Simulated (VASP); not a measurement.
# SiC3 (P4/mmm) in VASP: relaxation of cell and atoms with PBE

Aim: the relaxation of cell and atoms of SiC3 with PBE.

Everything below comes from runs of VASP 6.6.1. Logs are shortened: lines on timing, memory, paths and dates and some standing lists are left out, and cuts for length are marked.

## Step 1: The cell of the first run

Symmetry: P4/mmm, No. 123, tetragonal system. Conventional cell: a = 2.667 Å, b = 2.667 Å, c = 7.543 Å, α = 90.00°, β = 90.00°, γ = 90.00°. Within 3.5 Å of Si (site symmetry 4/mmm) lie 8 C at 2.67 Å and 4 Si at 2.67 Å. C (site symmetry 4mm) has 4 Si at 2.67 Å and 8 C at 2.67 Å within 3.5 Å. Within 3.5 Å of C (site symmetry 4/mmm) lie 12 C at 2.67 Å.

## Step 2: Relaxation of cell and atoms, PBE

The input, INCAR:

```
SYSTEM = SiC3
ALGO = Normal
EDIFF = 1E-7
EDIFFG = -0.04
ENCUT = 1300
GGA = PE
GGA_COMPAT = .FALSE.
IBRION = 2
ISIF = 3
ISMEAR = 0
LASPH = .TRUE.
LCHARG = .FALSE.
LREAL = .FALSE.
LWAVE = .FALSE.
NELM = 120
NELMIN = 4
NSW = 90
PREC = Accurate
SIGMA = 0.1
```

The input, KPOINTS:

```
k-points
0
G
  6 6 2
  0 0 0
```

The input, POSCAR:

```
SiC3
1.0
    2.6667169800      0.0000000000      0.0000000000
    0.0000000000      2.6667169800      0.0000000000
    0.0000000000      0.0000000000      7.5426146400
Si C
1 3
Direct
    0.0000000000      0.0000000000      0.0000000000
    0.5000000000      0.5000000000      0.2500000000
    0.0000000000      0.0000000000      0.5000000000
    0.5000000000      0.5000000000      0.7500000000
```

Potentials or basis: VASP PAW PBE potentials, release 64 (Si, C_h).

Launch:

```
cat potpaw_PBE.64/Si/POTCAR potpaw_PBE.64/C_h/POTCAR > POTCAR
mpirun -np 1 vasp_std > vasp.out
```

OUTCAR:

```text
SYSTEM = SiC3
   EDIFF = 1E-7
   EDIFFG = -0.04
   ENCUT = 1300
   GGA = PE
   IBRION = 2
   ISIF = 3
   ISMEAR = 0
   LASPH = .TRUE.
   LREAL = .FALSE.
   NELM = 120
   NELMIN = 4
   NSW = 90
   PREC = Accurate

 ion  position               nearest neighbor table
   1  0.000  0.000  0.000-
   2  0.500  0.500  0.250-
   3  0.000  0.000  0.500-
   4  0.500  0.500  0.750-

  LATTYP: Found a simple tetragonal cell.
 ALAT       =     2.6667169800
 C/A-ratio  =     2.8284271247

  Lattice vectors:

 A1 = (   2.6667169800,   0.0000000000,   0.0000000000)
 A2 = (   0.0000000000,   2.6667169800,   0.0000000000)
 A3 = (   0.0000000000,   0.0000000000,   7.5426146400)

Analysis of symmetry for initial positions (statically):
=====================================================================
 Subroutine PRICEL returns:
 Original cell was already a primitive cell.

 Routine SETGRP: Setting up the symmetry group for a
 simple tetragonal supercell.

 Subroutine GETGRP returns: Found 16 space group operations
 (whereof 16 operations were pure point group operations)
 out of a pool of 16 trial point group operations.

The static configuration has the point symmetry D_4h.

Analysis of symmetry for dynamics (positions and initial velocities):
=====================================================================
 Subroutine PRICEL returns:
 Original cell was already a primitive cell.

 Routine SETGRP: Setting up the symmetry group for a
 simple tetragonal supercell.

 Subroutine GETGRP returns: Found 16 space group operations
 (whereof 16 operations were pure point group operations)
 out of a pool of 16 trial point group operations.

The dynamic configuration has the point symmetry D_4h.

 Subroutine INISYM returns: Found 16 space group operations
 (whereof 16 operations are pure point group operations),
 and found     1 'primitive' translations

----------------------------------------------------------------------------------------

                                     Primitive cell

  volume of cell :      53.6384

  direct lattice vectors                    reciprocal lattice vectors
     2.666716980  0.000000000  0.000000000     0.374992925  0.000000000  0.000000000
     0.000000000  2.666716980  0.000000000     0.000000000  0.374992925  0.000000000
     0.000000000  0.000000000  7.542614640     0.000000000  0.000000000  0.132580020

  length of vectors
     2.666716980  2.666716980  7.542614640     0.374992925  0.374992925  0.132580020

  position of ions in fractional coordinates (direct lattice)
     0.000000000  0.000000000  0.000000000
     0.500000000  0.500000000  0.250000000
     0.000000000  0.000000000  0.500000000
     0.500000000  0.500000000  0.750000000

  ion indices of the primitive-cell ions
   primitive index   ion index
                 1           1
                 2           2
                 3           3
                 4           4

----------------------------------------------------------------------------------------

 KPOINTS: k-points

Automatic generation of k-mesh.
 Grid dimensions read from file:
 generate k-points for:    6    6    2

 Generating k-lattice:

  Cartesian coordinates                     Fractional coordinates (reciprocal lattice)
     0.062498821  0.000000000  0.000000000     0.166666667  0.000000000  0.000000000
     0.000000000  0.062498821  0.000000000     0.000000000  0.166666667  0.000000000
     0.000000000  0.000000000  0.066290010     0.000000000  0.000000000  0.500000000

  Length of vectors
     0.062498821  0.062498821  0.066290010

  Shift w.r.t. Gamma in fractional coordinates (k-lattice)
     0.000000000  0.000000000  0.000000000

 Subroutine IBZKPT returns following result:
 ===========================================

 Found     20 irreducible k-points:

 Following reciprocal coordinates:
            Coordinates               Weight
  0.000000  0.000000  0.000000      1.000000
  0.166667  0.000000  0.000000      4.000000
  0.333333  0.000000  0.000000      4.000000
  0.500000  0.000000  0.000000      2.000000
  0.166667  0.166667  0.000000      4.000000
  0.333333  0.166667  0.000000      8.000000
[... 12 lines left out ...]
  0.500000  0.333333  0.500000      4.000000
  0.500000  0.500000  0.500000      1.000000
   k-points           NKPTS =     20   k-points in BZ     NKDIM =     20   number of bands    NBANDS=     12
   number of dos      NEDOS =    301   number of ions     NIONS =      4
   total plane-waves  NPLWV =  92160
   dimension x,y,z NGX =    32 NGY =   32 NGZ =   90
   dimension x,y,z NGXF=    64 NGYF=   64 NGZF=  180
   ions per type =               1   3
   NGX,Y,Z   is equivalent  to a cutoff of  19.95, 19.95, 19.84 a.u.
   NGXF,Y,Z  is equivalent  to a cutoff of  39.90, 39.90, 39.67 a.u.
 SYSTEM =  SiC3
   PREC   = accura    normal or accurate (medium, high low for compatibility)
   ISTART =      0    job   : 0-new  1-cont  2-samecut
   ICHARG =      2    charge: 1-file 2-atom 10-const
   ISPIN  =      1    spin polarized calculation?
   LNONCOLLINEAR =      F non collinear calculations
   LSORBIT =      F    spin-orbit coupling
   LASPH  =      T    aspherical Exc in radial PAW
   ENCUT  = 1300.0 eV  95.55 Ry    9.77 a.u.   7.84  7.84 22.17*2*pi/ulx,y,z
   NELM   =    120;   NELMIN=  4; NELMDL= -5     # of ELM steps
   EDIFF  = 0.1E-06   stopping-criterion for ELM
   LREAL  =      F    real-space projection
   EDIFFG = -.4E-01   stopping-criterion for IOM
   NSW    =     90    number of steps for IOM
   IBRION =      2    ionic relax: 0-MD 1-quasi-New 2-CG
   NFREE  =      1    steps in history (QN), initial steepest desc. (CG)
   ISIF   =      3    stress and relaxation
   ISYM   =      2    0-nonsym 1-usesym 2-fastsym
   POTIM  = 0.5000    time-step for ionic-motion
   TEBEG  =    0.0;   TEEND  =   0.0 temperature during run
   PSTRESS=    0.0 pullay stress
   NELECT =      16.0000    total number of electrons
   NUPDOWN=      -1.0000    fix difference up-down
   EMIN   =  10.00;   EMAX   =-10.00  energy-range for DOS
   EFERMI =   0.00;   METHOD = LEGACY
   ISMEAR =     0;   SIGMA  =   0.10  broadening in eV -4-tet -1-fermi 0-gaus
   EFERMI_NEDOS =   21; number of points for ismear=-14 and -15
   IALGO  =     38    algorithm
   IMIX   =      4    mixing-type and parameters
     AMIX     =   0.40;   BMIX     =  1.00
     AMIX_MAG =   1.60;   BMIX_MAG =  1.00
  volume/ion in A,a.u.               =      13.41        90.49
  Fermi-wavevector in a.u.,A,eV,Ry     =   1.093846  2.067069 16.279362  1.196499
  Thomas-Fermi vector in A             =   2.230139
   LORBIT       =      0    0 simple, 1 ext, 2 COOP (PROOUT), +10 PAW based schemes
   GGA     = PE    functional components
   LHFCALC =     F    Hartree Fock is set to
   AEXX    =    0.0000 exact exchange contribution
   IVDW    =     0    specifies the selected vdW correction
   LEPSILON=     F    determine dielectric tensor
   LRPA    =     F    only Hartree local field effects (RPA)
 conjugate gradient relaxation of ions
 non-spin polarized calculation
 Gauss-broadening in eV      SIGMA  =   0.10
  energy-cutoff  :     1300.00
  volume of cell :       53.64
 maximum number of plane-waves:      5772
 NGX is ok and might be reduce to    32

--------------------------------------- Ionic step        1  -------------------------------------------

 number of electron      16.0000000 magnetization

 Free energy of the ion-electron system (eV)
  ---------------------------------------------------
  ext. energy  EPLUGINS =         0.00000000
  ---------------------------------------------------
  free energy    TOTEN  =       -17.13980136 eV

  energy without entropy =      -17.12147021  energy(sigma->0) =      -17.13063578

------------------------ aborting loop because EDIFF is reached ----------------------------------------

  FORCE on cell =-STRESS in cart. coord.  units (eV):
  Direction    XX          YY          ZZ          XY          YZ          ZX
  --------------------------------------------------------------------------------------
  -------------------------------------------------------------------------------------
  Total       -7.7804989     -7.7804989     -8.7149349      0.0000000      0.0000000      0.0000000
  in kB     -232.4032801   -232.4032801   -260.3148578      0.0000000      0.0000000      0.0000000
  external PRESSURE =    -241.7071393 kB  Pullay stress =       0.0000000 kB
[... 95 lines left out ...]
  FREE ENERGIE OF THE ION-ELECTRON SYSTEM (eV)
  ---------------------------------------------------
  free  energy   TOTEN  =       -19.1232466829 eV

  energy  without entropy=      -19.1140801917  energy(sigma->0) =      -19.11866344

 E-fermi :  10.3435     XC(G=0): -12.4901

 val. band max:       10.2868565890   @ k =   0.5000   0.3333   0.0000
 cond. band min:      10.3520626556   @ k =   0.3333   0.0000   0.0000
 fundamental gap:      0.0652060666
 Fermi energy:        10.3434517220

 k-point     1 :       0.0000    0.0000    0.0000
  band No.  band energies     occupation
      1      -8.9719      2.00000
      2      -0.8623      2.00000
      3      -0.6630      2.00000
      4       5.2282      2.00000
      5       5.4725      2.00000
      6       5.4725      2.00000
      7      11.2821      0.00000
      8      12.8042      0.00000
      9      13.1304      0.00000
     10      13.1304      0.00000
     11      15.6170      0.00000
     12      15.7099      0.00000
[... 271 lines left out ...]
 k-point    20 :       0.5000    0.5000    0.5000
  band No.  band energies     occupation
      1      -3.4236      2.00000
      2       0.1900      2.00000
      3       1.1528      2.00000
      4       1.1528      2.00000
      5       3.0071      2.00000
      6       4.1247      2.00000
      7       5.2988      2.00000
      8       5.2988      2.00000
      9       8.6698      2.00000
     10      14.4070      0.00000
     11      16.0506      0.00000
     12      16.6857      0.00000

[... ionic steps 4 to 47 ...]

--------------------------------------- Ionic step       48  -------------------------------------------

 number of electron      16.0000000 magnetization

------------------------ aborting loop because EDIFF is reached ----------------------------------------

  FORCE on cell =-STRESS in cart. coord.  units (eV):
  Direction    XX          YY          ZZ          XY          YZ          ZX
  --------------------------------------------------------------------------------------
  -------------------------------------------------------------------------------------
  Total       -0.1839569     -0.1839569     -0.5292969      0.0000000     -0.0000000      0.0000000
  in kB       -7.5998609     -7.5998609    -21.8669816      0.0000000     -0.0000000      0.0000000
  external PRESSURE =     -12.3555678 kB  Pullay stress =       0.0000000 kB
[... 61 lines left out ...]
  energy  without entropy=      -23.3338908625  energy(sigma->0) =      -23.33549383

--------------------------------------- Ionic step       50  -------------------------------------------

 number of electron      16.0000000 magnetization

 Free energy of the ion-electron system (eV)
  ---------------------------------------------------
  ext. energy  EPLUGINS =         0.00000000
  ---------------------------------------------------
  free energy    TOTEN  =       -23.33732023 eV

  energy without entropy =      -23.33415638  energy(sigma->0) =      -23.33573830

 E-fermi :   8.2046     XC(G=0): -11.6159

 val. band max:        8.0240327549   @ k =   0.5000   0.1667   0.5000
 cond. band min:       8.2608266314   @ k =   0.5000   0.1667   0.5000
 fundamental gap:      0.2367938764
 Fermi energy:         8.2046329792

 k-point     1 :       0.0000    0.0000    0.0000
  band No.  band energies     occupation
      1      -9.5474      2.00000
      2      -2.0715      2.00000
      3      -0.5069      2.00000
      4       1.3456      2.00000
      5       2.9435      2.00000
      6       2.9435      2.00000
      7       6.9537      2.00000
      8       9.3309      0.00000
      9      11.2645      0.00000
     10      11.2645      0.00000
     11      11.7666      0.00000
     12      11.7666      0.00000
[... 314 lines left out ...]
  FREE ENERGIE OF THE ION-ELECTRON SYSTEM (eV)
  ---------------------------------------------------
  free  energy   TOTEN  =       -23.3373202252 eV

  energy  without entropy=      -23.3341563792  energy(sigma->0) =      -23.33573830

 reached required accuracy - stopping structural energy minimisation
```

Run time: 11 min. Hardware: 1 thread of Intel Xeon 6975P-C (Granite Rapids), shared host; peak memory 0.37 GiB.

Results:

```
Free energy                           : -23.3373 eV
Relaxed volume                        : 9.66 Å³/atom
Relaxed cell                          : a = 3.117 Å, b = 3.117 Å, c = 3.978 Å, α = 90.00°, β = 90.00°, γ = 90.00°
Space group after relaxing (to 0.1 Å) : P4/mmm (No. 123)
Pressure after relaxing               : -0.4 GPa
Largest force after relaxing          : 0.029 eV/Å
Band gap on the k mesh                : zero (bands 8 and 9 overlap by 2.38 eV)
```

Forces in eV/Å, atoms in the order of the input:
```
Si   0.000  0.000  0.000
C    0.000  0.000 -0.029
C    0.000  0.000  0.000
C    0.000  0.000  0.029
```

Stress tensor (GPa, compression positive):
```
-0.30  0.00  0.00
 0.00 -0.30  0.00
 0.00  0.00 -0.59
```

Final structure:
```
Si C
1.0
     3.11664    0.00000    0.00000
     0.00000    3.11664    0.00000
     0.00000    0.00000    3.97799
Si C
1 3
Direct
  0.00000 0.00000 0.00000
  0.50000 0.50000 0.33431
  0.00000 0.00000 0.50000
  0.50000 0.50000 0.66569
```

Caveat: the k points lie up to 0.79 Å⁻¹ apart in the final cell, too coarse for converged energies and pressures of a metal; the volume moved by over 15 % at a fixed basis, so the end points are rough.

The gap in the log of VASP goes by the Fermi energy; the results here count the filled bands.